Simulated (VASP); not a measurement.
A run of VASP 6.6.1:

Contents of INCAR:

```
SYSTEM = TiAlF
PREC = Accurate ; ENCUT = 600
EDIFF = 1E-7 ; ISMEAR = 0
SIGMA = 0.1 ; LREAL = .False.
LASPH = .True. ; NELM = 60
ALGO = Normal ; ISIF = 3
LWAVE = .False. ; LCHARG = .False.
GGA = PE ; IBRION = 2
NSW = 100 ; EDIFFG = -0.01
```

File KPOINTS:

```
Automatic mesh
0
Gamma
  14 14 12
  0 0 0
```

The input POSCAR:

```
TiAlF
1.0
    3.2699639501      0.0000000000      0.0000000000
    0.0000000000      3.2699639501      0.0000000000
    0.0000000000      0.0000000000      4.2446589571
Ti Al F
1 1 1
Direct
    0.5000000000      0.5000000000      0.5000000000
    0.0000000000      0.0000000000      0.0000000000
    0.5000000000      0.5000000000      0.0000000000
```

Potentials or basis: VASP PAW PBE potentials, release 64 (Ti_sv, Al, F).

Launch:

```sh
$ cat potpaw_PBE.64/Ti_sv/POTCAR potpaw_PBE.64/Al/POTCAR potpaw_PBE.64/F/POTCAR > POTCAR
$ mpirun -np 1 vasp_std > vasp.out
```

Hardware: 1 thread of Intel Xeon 8259CL (shared host).

Estimate the wall time of this run.

Wall time 18 min on 1 thread of Intel Xeon 8259CL, with other jobs on the host, peak memory 0.38 GiB. Counts: scf iterations 46, k points 252, ion steps 5.
